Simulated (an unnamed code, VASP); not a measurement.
**One calculation of MgZnTe2, two programs**

Contents of INCAR:

```
PREC = Accurate ; ENCUT = 600
EDIFF = 1E-6 ; ISMEAR = -1
SIGMA = 0.2 ; LREAL = F
LASPH = T ; NELM = 120
ALGO = Normal ; ISIF = 2
LWAVE = F ; LCHARG = F
GGA = PE ; NBANDS = 21
GGA_COMPAT = F
```

Contents of KPOINTS:

```
regular mesh
0
Gamma
  4 4 4
```

Contents of POSCAR:

```
MgZnTe2
1.0
    2.2188780576      1.2810698439      7.3048485520
   -2.2188780576      1.2810698439      7.3048485520
    0.0000000000     -2.5621396877      7.3048485520
Mg Zn Te
1 1 2
Direct
    0.9995231910     -0.0004768090     -0.0004768090
    0.4999328939      0.4999328939      0.4999328939
    0.3789576326      0.3789576326      0.3789576326
    0.8715862825      0.8715862825      0.8715862825
```

Input for the unnamed code:

```yaml
crystal:
  lattice:
    - [2.2188780576, 1.2810698439, 7.304848552]
    - [-2.2188780576, 1.2810698439, 7.304848552]
    - [0.0, -2.5621396877, 7.304848552]
  atoms:
    - { symbol: Mg, position: [0.999523191, -0.000476809, -0.000476809] }
    - { symbol: Zn, position: [0.4999328939, 0.4999328939, 0.4999328939] }
    - { symbol: Te, position: [0.3789576326, 0.3789576326, 0.3789576326] }
    - { symbol: Te, position: [0.8715862825, 0.8715862825, 0.8715862825] }
kpoints:
  mp_grid: { grid: [4, 4, 4] }
hamiltonian:
  xc: pbe
scf:
  occupations: { method: fermi_dirac, width: 0.2 }
  n_extra_bands: 5
output:
  forces: true
  stress: true
  eigenvalues: true
```

Alike in both runs: task single point; functional PBE; k mesh 4 × 4 × 4; occupations fermi-dirac, width 0.2 eV; no spin polarisation.

|  | VASP | unnamed code |
| --- | --- | --- |
| version | VASP 6.6.1 | unnamed code |
| potentials or method | VASP PAW PBE potentials, release 64 (Mg, Zn, Te) | plane waves |
| plane-wave cutoff (eV) | 600 | 420 |
| valence electrons in the cell | 26 | 54 |

|  | VASP | unnamed code | unnamed code less VASP |
| --- | --- | --- | --- |
| pressure (GPa) | 1.2 | 1.2 | -0.03 |
| traceless stress, the component that is largest in VASP (GPa) | -0.22 | -0.21 | +0.003 |
| rms of the force components (eV/Å) | 0.024 | 0.020 | -0.0040 |

Atom by atom the forces differ by 0.004 eV/Å (rms over components). The functional is the same, so the differences come from potentials, cutoffs and numerics. VASP's potentials hold 26 valence electrons a cell and the unnamed code's 54, so a difference there can come from the potentials and not from the codes.

Neither program's run includes spin-orbit coupling.

Run times:

|  | unnamed code | VASP |
| --- | --- | --- |
| wall time | 2.6 s | not given |
| run on | 4 threads | 1 core |
| processor | Arm Neoverse N1 | Intel Xeon 8259CL |
| launch command | `dft run input.yaml --threads 4 --pin off --max-ram 3686MiB --backend cpu --events-out ev --progress --plain --runs-dir out` | `mpirun -np 1 vasp_std > vasp.out` |

Each run was timed once on a shared host, so it is rough. A run may also have computed things that aren't shown. The unnamed code was a development build.
